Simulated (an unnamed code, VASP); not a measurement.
# CsBr: VASP beside the unnamed code

The input INCAR:

```
SYSTEM = CsBr
PREC = Accurate ; ENCUT = 500
EDIFF = 1E-6 ; ISMEAR = 0
SIGMA = 0.02 ; LREAL = .False.
LASPH = .True. ; NELM = 120
ALGO = Normal ; ISIF = 2
LWAVE = .False. ; LCHARG = .True.
GGA = PE ; LELF = .True.
LVHAR = .True. ; NBANDS = 15
GGA_COMPAT = .False.
```

File KPOINTS:

```
Automatic mesh
0
Gamma
  6 6 6
  0 0 0
```

File POSCAR:

```
CsBr
1.0
    4.4864562200      0.0056146600      0.0428600000
    0.0056146600      4.5273875200      0.0056146600
    0.0428600000      0.0056146600      4.4864562200
Cs Br
1 1
Direct
    0.0247470875      0.0000000000     -0.0247470875
    0.4752529125      0.5000000000      0.5247470875
```

Input for the unnamed code:

```yaml
crystal:
  lattice:
    - [4.48645622, 0.00561466, 0.04286]
    - [0.00561466, 4.52738752, 0.00561466]
    - [0.04286, 0.00561466, 4.48645622]
  atoms:
    - { symbol: Cs, position: [0.0247470875, 0.0, -0.0247470875] }
    - { symbol: Br, position: [0.4752529125, 0.5, 0.5247470875] }
basis:
  ecutwfc: 420
kpoints:
  mp_grid: { grid: [6, 6, 6] }
hamiltonian:
  xc: pbe
scf:
  occupations: { method: gaussian, width: 0.02 }
output:
  forces: true
  stress: true
  eigenvalues: true
  populations: true
```

Alike in both runs: task single point; functional PBE; k mesh 6 × 6 × 6; occupations gaussian, width 0.02 eV; no spin polarisation.

|  | VASP | unnamed code |
| --- | --- | --- |
| version | VASP 6.6.1 | unnamed code |
| potentials or method | VASP PAW PBE potentials, release 64 (Cs_sv, Br), cutoff 500 eV | scalar-relativistic, plane waves, PAW |
| valence electrons in the cell | 16 | 16 |

```csv
,VASP,unnamed code,unnamed code less VASP
gap on the k mesh at the Fermi level (eV),4.02,4.02,+0.009
least direct gap on the mesh (eV),4.05,4.05,+0.007
pressure (GPa),-0.5,-0.5,-0.02
"traceless stress, the component that is largest in VASP (GPa)",-0.27,-0.27,+0.007
rms of the force components (eV/Å),0.082,0.079,-0.0025
```

Atom by atom the forces differ by 0.003 eV/Å (rms over components). The functional is the same, so the differences come from potentials, cutoffs and numerics.

Neither program's run includes spin-orbit coupling.
